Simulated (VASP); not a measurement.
# HfC (P-6m2) in VASP: further runs

HfC is run at these levels: PBE; tasks: single point.

Everything below comes from runs of VASP 6.6.1. Logs are shortened: lines on timing, memory, paths and dates and some standing lists are left out, and cuts for length are marked.

## Step 1: The cell of the first run

The structure is hexagonal, space group P-6m2 (No. 187). Conventional cell: a = 3.380 Å, b = 3.380 Å, c = 3.341 Å, α = 90.00°, β = 90.00°, γ = 120.00°. Hf (site symmetry -6m2) has 6 C at 2.57 Å and 8 Hf at 3.34 to 3.38 Å within 3.4 Å. Within 3.4 Å of C (site symmetry -6m2) lie 6 Hf at 2.57 Å and 8 C at 3.34 to 3.38 Å.

The cell was generated, and may not be a known phase.

## Step 2: Single point, PBE

INCAR reads:

```
  PREC = Accurate
  ENCUT = 600
  EDIFF = 1E-6
  ISMEAR = 0
  SIGMA = 0.1
  LREAL = False
  LASPH = True
  NELM = 120
  ALGO = Normal
  ISIF = 2
  LWAVE = False
  LCHARG = True
  GGA = PE
  LELF = True
  LVHAR = True
  NBANDS = 14
  GGA_COMPAT = False
```

KPOINTS reads:

```
regular mesh
0
Gamma
  6 6 6
```

POSCAR reads:

```
HfC
1.0
    3.3798567000      0.0000000000      0.0000000000
   -1.6899283500      2.9270417600      0.0000000000
    0.0000000000      0.0000000000      3.3408459200
Hf C
1 1
Direct
    0.3333333300      0.6666666700      0.0000000000
    0.6666666700      0.3333333300      0.5000000000
```

Potentials or basis: VASP PAW PBE potentials, release 64 (Hf_pv, C).

Started as:

```
cat potpaw_PBE.64/Hf_pv/POTCAR potpaw_PBE.64/C/POTCAR > POTCAR
mpirun -np 1 vasp_std > vasp.out
```

OUTCAR:

```text
PREC = Accurate
   ENCUT = 600
   EDIFF = 1E-6
   ISMEAR = 0
   LREAL = False
   LASPH = True
   NELM = 120
   ISIF = 2
   GGA = PE

 ion  position               nearest neighbor table
   1  0.333  0.667  0.000-   2 2.57   2 2.57   2 2.57   2 2.57   2 2.57   2 2.57
   2  0.667  0.333  0.500-   1 2.57   1 2.57   1 2.57   1 2.57   1 2.57   1 2.57

  LATTYP: Found a hexagonal cell.
 ALAT       =     3.3798567000
 C/A-ratio  =     0.9884578598

  Lattice vectors:

 A1 = (   3.3798567000,   0.0000000000,   0.0000000000)
 A2 = (  -1.6899283500,   2.9270417600,   0.0000000000)
 A3 = (   0.0000000000,   0.0000000000,   3.3408459200)

Analysis of symmetry for initial positions (statically):
=====================================================================
 Subroutine PRICEL returns:
 Original cell was already a primitive cell.

 Routine SETGRP: Setting up the symmetry group for a
 hexagonal supercell.

 Subroutine GETGRP returns: Found 12 space group operations
 (whereof 12 operations were pure point group operations)
 out of a pool of 24 trial point group operations.

The static configuration has the point symmetry D_3h.

Analysis of symmetry for dynamics (positions and initial velocities):
=====================================================================
 Subroutine PRICEL returns:
 Original cell was already a primitive cell.

 Routine SETGRP: Setting up the symmetry group for a
 hexagonal supercell.

 Subroutine GETGRP returns: Found 12 space group operations
 (whereof 12 operations were pure point group operations)
 out of a pool of 24 trial point group operations.

The dynamic configuration has the point symmetry D_3h.

 Subroutine INISYM returns: Found 12 space group operations
 (whereof 12 operations are pure point group operations),
 and found     1 'primitive' translations

----------------------------------------------------------------------------------------

                                     Primitive cell

  volume of cell :      33.0509

  direct lattice vectors                    reciprocal lattice vectors
     3.379856700  0.000000000  0.000000000     0.295870532  0.170820932  0.000000000
    -1.689928350  2.927041760  0.000000000     0.000000000  0.341641863  0.000000000
     0.000000000  0.000000000  3.340845920     0.000000000  0.000000000  0.299325388

  length of vectors
     3.379856700  3.379856697  3.340845920     0.341641863  0.341641863  0.299325388

  position of ions in fractional coordinates (direct lattice)
     0.333333330  0.666666670  0.000000000
     0.666666670  0.333333330  0.500000000

  ion indices of the primitive-cell ions
   primitive index   ion index
                 1           1
                 2           2

----------------------------------------------------------------------------------------

 KPOINTS: regular mesh

Automatic generation of k-mesh.
 Grid dimensions read from file:
 generate k-points for:    6    6    6

 Generating k-lattice:

  Cartesian coordinates                     Fractional coordinates (reciprocal lattice)
     0.049311755  0.028470155  0.000000000     0.166666667  0.000000000  0.000000000
     0.000000000  0.056940311  0.000000000     0.000000000  0.166666667  0.000000000
     0.000000000  0.000000000  0.049887565     0.000000000  0.000000000  0.166666667

  Length of vectors
     0.056940310  0.056940311  0.049887565

  Shift w.r.t. Gamma in fractional coordinates (k-lattice)
     0.000000000  0.000000000  0.000000000

 Subroutine IBZKPT returns following result:
 ===========================================

 Found     28 irreducible k-points:

 Following reciprocal coordinates:
            Coordinates               Weight
  0.000000  0.000000  0.000000      1.000000
  0.166667  0.000000  0.000000      6.000000
  0.333333  0.000000  0.000000      6.000000
  0.500000  0.000000  0.000000      3.000000
  0.166667  0.166667  0.000000      6.000000
  0.333333  0.166667  0.000000     12.000000
[... 16 lines left out ...]
  0.166667  0.000000  0.500000      6.000000
  0.333333  0.000000  0.500000      6.000000
 [... further k-points ...]
   k-points           NKPTS =     28   k-points in BZ     NKDIM =     28   number of bands    NBANDS=     14
   number of dos      NEDOS =    301   number of ions     NIONS =      2
   total plane-waves  NPLWV =  21952
   dimension x,y,z NGX =    28 NGY =   28 NGZ =   28
   dimension x,y,z NGXF=    56 NGYF=   56 NGZF=   56
   ions per type =               1   1
   NGX,Y,Z   is equivalent  to a cutoff of  13.77, 13.77, 13.93 a.u.
   NGXF,Y,Z  is equivalent  to a cutoff of  27.54, 27.54, 27.87 a.u.
 SYSTEM =  unknown system
   PREC   = accura    normal or accurate (medium, high low for compatibility)
   ISTART =      0    job   : 0-new  1-cont  2-samecut
   ICHARG =      2    charge: 1-file 2-atom 10-const
   ISPIN  =      1    spin polarized calculation?
   LNONCOLLINEAR =      F non collinear calculations
   LSORBIT =      F    spin-orbit coupling
   LASPH  =      T    aspherical Exc in radial PAW
   ENCUT  =  600.0 eV  44.10 Ry    6.64 a.u.   6.75  6.75  6.67*2*pi/ulx,y,z
   NELM   =    120;   NELMIN=  2; NELMDL= -5     # of ELM steps
   EDIFF  = 0.1E-05   stopping-criterion for ELM
   LREAL  =      F    real-space projection
   EDIFFG = 0.1E-04   stopping-criterion for IOM
   NSW    =      0    number of steps for IOM
   IBRION =     -1    ionic relax: 0-MD 1-quasi-New 2-CG
   NFREE  =      0    steps in history (QN), initial steepest desc. (CG)
   ISIF   =      2    stress and relaxation
   ISYM   =      2    0-nonsym 1-usesym 2-fastsym
   POTIM  = 0.5000    time-step for ionic-motion
   TEBEG  =    0.0;   TEEND  =   0.0 temperature during run
   PSTRESS=    0.0 pullay stress
   NELECT =      14.0000    total number of electrons
   NUPDOWN=      -1.0000    fix difference up-down
   EMIN   =  10.00;   EMAX   =-10.00  energy-range for DOS
   EFERMI =   0.00;   METHOD = LEGACY
   ISMEAR =     0;   SIGMA  =   0.10  broadening in eV -4-tet -1-fermi 0-gaus
   EFERMI_NEDOS =   21; number of points for ismear=-14 and -15
   IALGO  =     38    algorithm
   IMIX   =      4    mixing-type and parameters
     AMIX     =   0.40;   BMIX     =  1.00
     AMIX_MAG =   1.60;   BMIX_MAG =  1.00
  volume/ion in A,a.u.               =      16.53       111.52
  Fermi-wavevector in a.u.,A,eV,Ry     =   1.229484  2.323388 20.566994  1.511631
  Thomas-Fermi vector in A             =   2.364370
   LORBIT       =      0    0 simple, 1 ext, 2 COOP (PROOUT), +10 PAW based schemes
   GGA     = PE    functional components
   LHFCALC =     F    Hartree Fock is set to
   AEXX    =    0.0000 exact exchange contribution
   IVDW    =     0    specifies the selected vdW correction
   LEPSILON=     F    determine dielectric tensor
   LRPA    =     F    only Hartree local field effects (RPA)
 non-spin polarized calculation
 Gauss-broadening in eV      SIGMA  =   0.10
  energy-cutoff  :      600.00
  volume of cell :       33.05
 maximum number of plane-waves:      1119
 NGX is ok and might be reduce to    28

 number of electron      13.9999999 magnetization

 Free energy of the ion-electron system (eV)
  ---------------------------------------------------
  ext. energy  EPLUGINS =         0.00000000
  ---------------------------------------------------
  free energy    TOTEN  =       -18.48302572 eV

  energy without entropy =      -18.47834908  energy(sigma->0) =      -18.48068740

 E-fermi :   3.9334     XC(G=0): -10.9687

 val. band max:        3.8827700682   @ k =   0.0000   0.0000   0.3333
 cond. band min:       3.9338715409   @ k =   0.1667   0.0000   0.0000
 fundamental gap:      0.0511014726
 Fermi energy:         3.9333681067

 k-point     1 :       0.0000    0.0000    0.0000
  band No.  band energies     occupation
      1     -26.8348      2.00000
      2     -26.8348      2.00000
      3     -26.6110      2.00000
      4      -6.8650      2.00000
      5       2.8757      2.00000
      6       3.1948      2.00000
      7       3.1948      2.00000
      8       4.4916      0.00000
      9       7.6756      0.00000
     10       8.4782      0.00000
     11       8.4782      0.00000
     12       8.8710      0.00000
     13       8.8710      0.00000
     14      15.5143      0.00000

 k-point     2 :       0.1667    0.0000    0.0000
  band No.  band energies     occupation
      1     -26.9187      2.00000
      2     -26.8544      2.00000
      3     -26.6003      2.00000
      4      -6.4429      2.00000
      5       2.0741      2.00000
      6       3.2872      2.00000
      7       3.5233      2.00000
      8       3.9339      0.99432
      9       7.7537      0.00000
     10       8.3076      0.00000
     11       8.7633      0.00000
     12       9.1319      0.00000
     13       9.3025      0.00000
     14      15.4068      0.00000

 k-point     3 :       0.3333    0.0000    0.0000
  band No.  band energies     occupation
      1     -27.0826      2.00000
      2     -26.8934      2.00000
      3     -26.5790      2.00000
      4      -5.4540      2.00000
      5       0.4991      2.00000
      6       3.1466      2.00000
      7       3.6608      1.99988
      8       4.1617      0.00124
      9       7.6206      0.00000
     10       7.9916      0.00000
     11       8.8282      0.00000
     12       9.8680      0.00000
     13      10.5689      0.00000
     14      15.1830      0.00000

 k-point     4 :       0.5000    0.0000    0.0000
  band No.  band energies     occupation
      1     -27.1625      2.00000
      2     -26.9127      2.00000
      3     -26.5683      2.00000
      4      -4.8248      2.00000
      5      -0.2420      2.00000
      6       2.8362      2.00000
      7       3.4117      2.00000
      8       4.4480      0.00000
      9       7.8442      0.00000
     10       9.0167      0.00000
     11       9.0702      0.00000
     12      10.0175      0.00000
     13      10.5717      0.00000
     14      13.1892      0.00000

 k-point     5 :       0.1667    0.1667    0.0000
  band No.  band energies     occupation
      1     -27.0265      2.00000
      2     -26.8997      2.00000
      3     -26.5843      2.00000
      4      -5.7280      2.00000
      5       1.0065      2.00000
      6       3.3525      2.00000
      7       3.3998      2.00000
      8       4.0994      0.01888
      9       7.1872      0.00000
     10       7.7593      0.00000
     11       8.9249      0.00000
[... 276 lines left out ...]
 k-point    22 :       0.0000    0.0000    0.5000
  band No.  band energies     occupation
      1     -26.8713      2.00000
      2     -26.8131      2.00000
      3     -26.8131      2.00000
      4      -4.7607      2.00000
      5      -1.5937      2.00000
      6       4.1892      0.00030
      7       4.1892      0.00030
      8       5.5262      0.00000
      9       5.5262      0.00000
     10       7.9990      0.00000
     11       8.7425      0.00000
     12       8.7425      0.00000
     13      12.0309      0.00000
     14      12.2911      0.00000

 k-point    23 :       0.1667    0.0000    0.5000
  band No.  band energies     occupation
      1     -26.8931      2.00000
      2     -26.8555      2.00000
      3     -26.8319      2.00000
      4      -4.7300      2.00000
      5      -0.9904      2.00000
      6       3.5143      2.00000
      7       3.6678      1.99983
      8       4.6482      0.00000
      9       6.1491      0.00000
     10       8.5150      0.00000
     11       8.6768      0.00000
     12       9.5593      0.00000
     13      12.7092      0.00000
     14      13.6955      0.00000

 k-point    24 :       0.3333    0.0000    0.5000
  band No.  band energies     occupation
      1     -27.0494      2.00000
      2     -26.8692      2.00000
      3     -26.8236      2.00000
      4      -4.6460      2.00000
      5       0.1826      2.00000
      6       2.2563      2.00000
      7       2.9146      2.00000
      8       4.1422      0.00315
      9       7.7867      0.00000
     10       8.8571      0.00000
     11       9.4450      0.00000
     12      10.9153      0.00000
     13      12.7923      0.00000
     14      15.1176      0.00000

 [... further k-points ...]
[... 5 lines left out ...]
  --------------------------------------------------------------------------------------
  -------------------------------------------------------------------------------------
  Total       -3.9253217     -3.9253217    -11.0341686      0.0000000      0.0000000      0.0000000
  in kB     -190.2839631   -190.2839627   -534.8925462      0.0000000      0.0000000      0.0000000
  external PRESSURE =    -305.1534907 kB  Pullay stress =       0.0000000 kB

 VOLUME and BASIS-vectors are now :
 -----------------------------------------------------------------------------
  energy-cutoff  :      600.00
  volume of cell :       33.05
      direct lattice vectors                 reciprocal lattice vectors
     3.379856700  0.000000000  0.000000000     0.295870532  0.170820932  0.000000000
    -1.689928350  2.927041760  0.000000000     0.000000000  0.341641863  0.000000000
     0.000000000  0.000000000  3.340845920     0.000000000  0.000000000  0.299325388

 POSITION                                       TOTAL-FORCE (eV/Angst)
 -----------------------------------------------------------------------------------
     -0.00000      1.95136      0.00000         0.000000     -0.000000      0.000000
      1.68993      0.97568      1.67042        -0.000000      0.000000      0.000000
 -----------------------------------------------------------------------------------
    total drift:                               -0.000000      0.000000     -0.000000

  FREE ENERGIE OF THE ION-ELECTRON SYSTEM (eV)
  ---------------------------------------------------
  free  energy   TOTEN  =       -18.4830257217 eV

  energy  without entropy=      -18.4783490808  energy(sigma->0) =      -18.48068740
```

It used 18 s of CPU time on 1 thread of Intel Xeon 8481C, on a shared host.

What came out:

| Property | Result |
| --- | --- |
| Free energy | -18.4830 eV |
| Pressure | -30.5 GPa |
| Band gap on the k mesh | zero (bands 7 and 8 overlap by 0.26 eV) |

Caveat: the stress differs along the axes, from -53 to -19 GPa; spin-orbit coupling is left out, which moves the levels of the heavy elements.

[end of part 1 of 2]

The gap in the log of VASP goes by the Fermi energy; the results here count the filled bands.